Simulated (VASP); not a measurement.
Here is a VASP 6.6.1 calculation.

The input INCAR:

```
PREC = Accurate
ENCUT = 520
EDIFF = 1E-6
ISMEAR = -1
SIGMA = 0.1
LREAL = F
LASPH = T
NELM = 80
ALGO = Normal
ISIF = 2
LWAVE = F
LCHARG = T
GGA = PE
LELF = T
LVHAR = T
NBANDS = 17
```

File KPOINTS:

```
Automatic mesh
0
Gamma
  12 12 12
```

The input POSCAR:

```
Ni
1.0
    0.0000000000      2.5820241914      2.5820241914
    2.5820241914      0.0000000000      2.5820241914
    2.5820241914      2.5820241914      0.0000000000
Ni
2
Direct
    0.1250000000      0.1250000000      0.1250000000
    0.8750000000      0.8750000000      0.8750000000
```

Potentials or basis: VASP PAW PBE potentials, release 64 (Ni).

Run with:

```console
$ cat potpaw_PBE.64/Ni/POTCAR > POTCAR
$ mpirun -np 1 vasp_std > vasp.out
```

(1) What does it give for the pressure?

(2) What does it give for the band gap on the k mesh?

Answers

(1) -3.2 GPa.

(2) zero (band 10 reaches 4.21 eV, above the bottom of band 11 at 3.93 eV).

Caveat: the run has no spin polarisation.

Run time: the PBE single point behind this (2 atoms in its input) needed 35 s on one MPI rank of Intel Xeon Platinum 8259CL (Skylake/Cascade Lake). The host was shared with other jobs.
